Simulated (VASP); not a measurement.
SiC, 2 atoms in the cell. The structure is cubic, space group F-43m (No. 216). The conventional cell has a = 4.059 Å, b = 4.059 Å, c = 4.059 Å, α = 90.00°, β = 90.00°, γ = 90.00°. Si (site symmetry -43m) has 4 C at 1.76 Å within 2.3 Å. Within 2.3 Å of C (site symmetry -43m) lie 4 Si at 1.76 Å. 

```yaml
Program: VASP 6.6.1
Task: single point
Functional: PBE
Potentials_or_basis: VASP PAW PBE potentials, release 64 (Si, C)
Cutoff: 600 eV
k_mesh: 22 × 22 × 22
Occupations: gaussian, width 0.02 eV
Spin: no spin polarisation
Dipole_correction: no
Further_INCAR_settings: ALGO = Normal; EDIFF = 1e-06; NBANDS = 11
```

Potentials or basis: VASP PAW PBE potentials, release 64 (Si, C).

Run with:

```bash
$ cat potpaw_PBE.64/Si/POTCAR potpaw_PBE.64/C/POTCAR > POTCAR
$ mpirun -np 1 vasp_std > vasp.out
```

Hardware: 1 thread of Intel Xeon 8481C (shared host).

How long does it take, and how much memory?

It took 33 s on 1 thread of Intel Xeon 8481C (shared host), peak memory 0.19 GiB. Counts: scf iterations 12, k points 328.
